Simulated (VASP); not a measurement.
# Br: single point with LDA

Crystal: Br.

```
Br
1.0
    -1.80911    1.80911    1.80911
     1.80911   -1.80911    1.80911
     1.80911    1.80911   -1.80911
Br
1
Direct
  0.00000 0.00000 0.00000
```

```yaml
Program: VASP 6.6.1
Task: single point
Functional: LDA
Potentials_or_basis: VASP PAW LDA potentials, release 64 (Br)
Cutoff: 500 eV
k_mesh: 14 × 14 × 14
Occupations: fermi-dirac, width 0.05 eV
Spin: no spin polarisation
```

```yaml
Pressure: -0.8 GPa
Band_gap_on_the_k_mesh: zero (an odd number of electrons rules out a gap without spin polarisation)
```

Levels at points of the mesh, in eV from the Fermi level:
```csv
k point,band 1,band 2,band 3,band 4,band 5,band 6,band 7,band 8,band 9
"(0.00, 0.00, 0.00)",-16.17,0.91,0.91,0.91,8.21,12.65,12.65,12.65,15.43
"(0.50, 0.00, 0.00)",-14.28,-5.45,-0.94,0.54,7.17,9.27,16.85,16.97,17.28
"(0.50, 0.50, 0.50)",-13.09,-3.09,-3.09,-3.09,5.65,5.65,20.78,20.78,20.78
```

Wall time 6.9 s on 1 thread of Intel Xeon 8481C (shared host), peak memory 0.14 GiB.

Caveat: an odd number of electrons without spin polarisation forces a metal; a magnetic or distorted state may lie lower.
